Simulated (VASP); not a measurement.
Write the native input for VASP 6.6.1 that does the following.

```yaml
Task: single point
Functional: PBEsol
Potentials_or_basis: VASP PAW PBE potentials, release 64 (Rb_sv)
Cutoff: 520 eV
k_mesh: 8 × 8 × 2
Occupations: fermi-dirac, width 0.05 eV
Spin: no spin polarisation
Dipole_correction: no
Further_INCAR_settings: ALGO = Normal; EDIFF = 1e-06; NBANDS = 26
```

The structure of Rb lies in POSCAR:

```
Rb
1.0
    5.0887800000     -0.0848130000      0.0000000000
   -2.6178402167      4.4494195000      0.0000000000
    0.0000000000      0.0000000000     16.8837260000
Rb
4
Direct
    0.0000000000      0.0000000000      0.0000000000
    0.3333333333      0.6666666667      0.7500000000
    0.0000000000      0.0000000000      0.5000000000
    0.6666666667      0.3333333333      0.2500000000
```

One way to write it, as run:

INCAR

```
PREC = Accurate ; ENCUT = 520
EDIFF = 1E-6 ; ISMEAR = -1
SIGMA = 0.05 ; LREAL = F
LASPH = T ; NELM = 60
ALGO = Normal ; ISIF = 2
LWAVE = F ; LCHARG = F
GGA = PS ; NBANDS = 26
```

KPOINTS

```
Automatic mesh
0
Gamma
  8 8 2
```

Potentials or basis: VASP PAW PBE potentials, release 64 (Rb_sv).

Launch:

```bash
$ cat potpaw_PBE.64/Rb_sv/POTCAR > POTCAR
$ mpirun -np 1 vasp_std > vasp.out
```

Results of the run:

The pressure is -0.2 GPa. The largest force is 0.006 eV/Å and the band gap on the k mesh is zero (bands 18 and 19 overlap by 1.91 eV).

Caveat: the PAW data sets were made with another functional, which shifts forces and pressure a little.

Run time: 14 min on 1 thread of AMD EPYC (Zen 3), with other jobs on the host, peak memory 0.75 GiB.
